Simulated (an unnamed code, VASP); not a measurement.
**One calculation of SrMg, two programs**

File INCAR:

```
SYSTEM = SrMg
PREC     = Accurate       ! precision mode
ENCUT    = 520            ! plane-wave cutoff, eV
EDIFF    = 1E-6           ! SCF threshold, eV
ISMEAR   = -1             ! smearing method
SIGMA    = 0.05           ! smearing width, eV
LREAL    = .False.        ! projectors in reciprocal space
LASPH    = .True.         ! aspherical terms in the spheres
NELM     = 100            ! most SCF steps
ALGO     = Normal         ! electronic algorithm
ISIF     = 2              ! what is computed and relaxed
LWAVE    = .False.        ! write WAVECAR
LCHARG   = .False.        ! write CHGCAR
GGA      = CA             ! functional
NBANDS   = 13             ! bands
```

The input KPOINTS:

```
Automatic mesh
0
Gamma
  9 9 9
  0 0 0
```

Contents of POSCAR:

```
SrMg
1.0
    3.2893873947      0.0000000000      0.0000000000
    0.0000000000      3.2893873947      0.0000000000
    0.0000000000      0.0000000000      3.2893873947
Sr Mg
1 1
Direct
    0.5000000000      0.5000000000      0.5000000000
    0.0000000000      0.0000000000      0.0000000000
```

Input for the unnamed code:

```yaml
crystal:
  lattice:
    - [3.2893873947, 0.0, 0.0]
    - [0.0, 3.2893873947, 0.0]
    - [0.0, 0.0, 3.2893873947]
  atoms:
    - { symbol: Sr, position: [0.5, 0.5, 0.5] }
    - { symbol: Mg, position: [0.0, 0.0, 0.0] }
kpoints:
  mp_grid: { grid: [9, 9, 9] }
  band_path:
    path:
      - [0.0, 0.0, 0.0]
      - [0.0, 0.5, 0.0]
      - [0.5, 0.5, 0.0]
      - [0.0, 0.0, 0.0]
      - [0.5, 0.5, 0.5]
      - [0.0, 0.5, 0.0]
      - [0.5, 0.5, 0.5]
      - [0.5, 0.5, 0.0]
    npoints: 6
scf:
  occupations: { method: fermi_dirac, width: 0.05 }
hamiltonian:
  xc: lda
  pseudopotentials: { kind: all_electron, lapw: { basis_error: 0.001 } }
output:
  forces: true
  stress: true
  eigenvalues: true
  populations: true
```

Change from the starting cell: volume scaled by 0.6, LAPW.

Alike in both runs: task single point; functional LDA; k mesh 9 × 9 × 9; occupations fermi-dirac, width 0.05 eV; no spin polarisation.

```csv
,VASP,unnamed code
version,VASP 6.6.1,unnamed code
potentials or method,"VASP PAW LDA potentials, release 64 (Sr_sv, Mg), cutoff 520 eV","all-electron LAPW, scalar-relativistic"
```

```tsv
	VASP	unnamed code	unnamed code less VASP
pressure (GPa)	44.0	43.8	-0.16
```

LDA's correlation is that of Perdew and Zunger in VASP and of Perdew and Wang (1992) in the unnamed code. Both programs put the cell under a high pressure, so it lies far from rest at this level. The unnamed code ran all-electron here, and VASP with PAW potentials.

How long it took:

- unnamed code: 5.9 s of wall time on 1 thread of an Arm Neoverse V2, started by `dft run input.yaml --threads 1 --pin off --max-ram 2048MiB --backend cpu --events-out ev --progress --plain --runs-dir out`.

Each run was timed once on a host shared with other jobs, which can slow it. A time includes anything else that the run computed. The unnamed code was a development build. These times show the scale of the cost.
